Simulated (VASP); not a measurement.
A run of VASP 6.6.1 is set up as follows.

The input INCAR:

```
PREC = Accurate
ENCUT = 600
EDIFF = 1E-7
ISMEAR = 0
SIGMA = 0.1
LREAL = Auto
LASPH = True
NELM = 100
ALGO = Normal
ISIF = 3
LWAVE = False
LCHARG = False
GGA = PE
IBRION = 2
NSW = 90
EDIFFG = -0.04
```

The input KPOINTS:

```
regular mesh
0
Gamma
  4 4 4
```

POSCAR

```
LiF
1.0
    5.6877795700      0.0000000000      0.0000000000
    0.0000000000      5.6877795700      0.0000000000
    0.0000000000      0.0000000000      4.9674308300
Li F
8 8
Direct
    0.6409692500      0.8590307500      0.9309069100
    0.6409692500      0.1409692500      0.4309069100
    0.3590307500      0.8590307500      0.4309069100
    0.3590307500      0.1409692500      0.9309069100
    0.1409692500      0.3590307500      0.5690930900
    0.8590307500      0.6409692500      0.5690930900
    0.1409692500      0.6409692500      0.0690930900
    0.8590307500      0.3590307500      0.0690930900
    0.6409692500      0.8590307500      0.5690930900
    0.3590307500      0.1409692500      0.5690930900
    0.6409692500      0.1409692500      0.0690930900
    0.3590307500      0.8590307500      0.0690930900
    0.1409692500      0.3590307500      0.9309069100
    0.1409692500      0.6409692500      0.4309069100
    0.8590307500      0.3590307500      0.4309069100
    0.8590307500      0.6409692500      0.9309069100
```

Potentials or basis: VASP PAW PBE potentials, release 64 (Li_sv, F).

The run is started by

```bash
$ cat potpaw_PBE.64/Li_sv/POTCAR potpaw_PBE.64/F/POTCAR > POTCAR
$ mpirun -np 1 vasp_std > vasp.out
```

Problem. What does it give for the relaxed cell?

Solution. a = 6.558 Å, b = 6.558 Å, c = 4.041 Å, α = 90.00°, β = 90.00°, γ = 90.00°.

Problem. Predict the relaxed volume.

Solution. 10.86 Å³/atom.

Problem. Estimate the space group after relaxing (to 0.1 Å).

Solution. I4/mcm (No. 140).

Stress tensor (GPa, compression positive):
```
-0.15  0.00  0.00
 0.00 -0.15  0.00
 0.00  0.00  0.17
```

Caveat: the cutoff is under 1.25 times the usual one of these potentials, so pressure, stress and relaxed cells hold a basis-set (Pulay) error; a cell axis changed by over 15 % at a fixed basis, so the end point is rough.

Timing: the PBE cell relaxation behind this (16 atoms in its input) took 29 min of wall time on one MPI rank of Intel Xeon 6975P-C (Granite Rapids). The host was shared with other jobs, which can slow a run.
